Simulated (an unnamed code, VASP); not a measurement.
Two plane-wave programs on BAs

File INCAR:

```
SYSTEM = BAs
  PREC = Accurate
  ENCUT = 600
  EDIFF = 1E-6
  ISMEAR = 0
  SIGMA = 0.1
  LREAL = .False.
  LASPH = .True.
  NELM = 100
  ALGO = Normal
  ISIF = 3
  LWAVE = .False.
  LCHARG = .False.
  GGA = PE
  IBRION = 2
  NSW = 90
  EDIFFG = -0.04
```

KPOINTS

```
Automatic mesh
0
Gamma
  4 4 6
  0 0 0
```

File POSCAR:

```
BAs
1.0
    5.6047849200      0.0000000000      0.0000000000
    0.0000000000      5.6047849200      0.0000000000
    0.0000000000      0.0000000000      3.0597236000
B As
4 4
Direct
    0.6692432600      0.6692432600      0.5000000000
    0.1692432600      0.8307567400      0.2500000000
    0.3307567400      0.3307567400      0.0000000000
    0.8307567400      0.1692432600      0.7500000000
    0.8307567400      0.8307567400      0.0000000000
    0.3307567400      0.6692432600      0.7500000000
    0.1692432600      0.1692432600      0.5000000000
    0.6692432600      0.3307567400      0.2500000000
```

Input for the unnamed code:

```yaml
crystal:
  lattice:
    - [5.60478492, 0.0, 0.0]
    - [0.0, 5.60478492, 0.0]
    - [0.0, 0.0, 3.0597236]
  atoms:
    - { symbol: B, position: [0.66924326, 0.66924326, 0.5] }
    - { symbol: B, position: [0.16924326, 0.83075674, 0.25] }
    - { symbol: B, position: [0.33075674, 0.33075674, 0.0] }
    - { symbol: B, position: [0.83075674, 0.16924326, 0.75] }
    - { symbol: As, position: [0.83075674, 0.83075674, 0.0] }
    - { symbol: As, position: [0.33075674, 0.66924326, 0.75] }
    - { symbol: As, position: [0.16924326, 0.16924326, 0.5] }
    - { symbol: As, position: [0.66924326, 0.33075674, 0.25] }
basis:
  ecutwfc: 420
kpoints:
  mp_grid: { grid: [4, 4, 6] }
hamiltonian:
  xc: pbe
scf:
  occupations: { method: gaussian, width: 0.1 }
  lower_state_search: "off"
output:
  forces: true
  stress: true
  eigenvalues: true
relax:
  adjacent_minimum: "off"
  f_tol: 0.04
  max_steps: 70
  cell: { stress_tol: 0.4 }
```

Alike in both runs: task relaxation of cell and atoms; functional PBE; k mesh 4 × 4 × 6; occupations gaussian, width 0.1 eV; no spin polarisation.

|  | VASP | unnamed code |
| --- | --- | --- |
| version | VASP 6.6.1 | unnamed code |
| potentials or method | VASP PAW PBE potentials, release 64 (B, As), cutoff 600 eV | scalar-relativistic, plane waves, PAW |
| valence electrons in the cell | 32 | 72 |

The unnamed code gave:

* gap on the k mesh at the Fermi level, each at its own relaxed structure (eV): 0.05
* relaxed volume (Å³/atom): 13.94
* relaxed cell length with the largest relative difference (Å): 3.291

Q: What did VASP give for the same quantities?

A: gap on the k mesh at the Fermi level, each at its own relaxed structure (eV): 0.06; relaxed volume (Å³/atom): 14.04; relaxed cell length with the largest relative difference (Å): 3.299.

VASP's potentials hold 32 valence electrons a cell and the unnamed code's 72, so a difference there can come from the potentials and not from the codes.

Noted on VASP's run: the volume moved by over 15 %.

Time and hardware:

- unnamed code: 154 s of wall time on 1 thread of an Intel Xeon at 2.5 GHz (Skylake/Cascade Lake), started by `dft run input.yaml --threads 1 --pin off --max-ram 2560MiB --backend cpu --events-out ev --progress --plain --runs-dir out`.

Each time is that of a single run on a host shared with other jobs, which can slow it. The unnamed code's time covers its whole relaxation, of 6 steps. The unnamed code was a development build. These times show the scale of the cost.
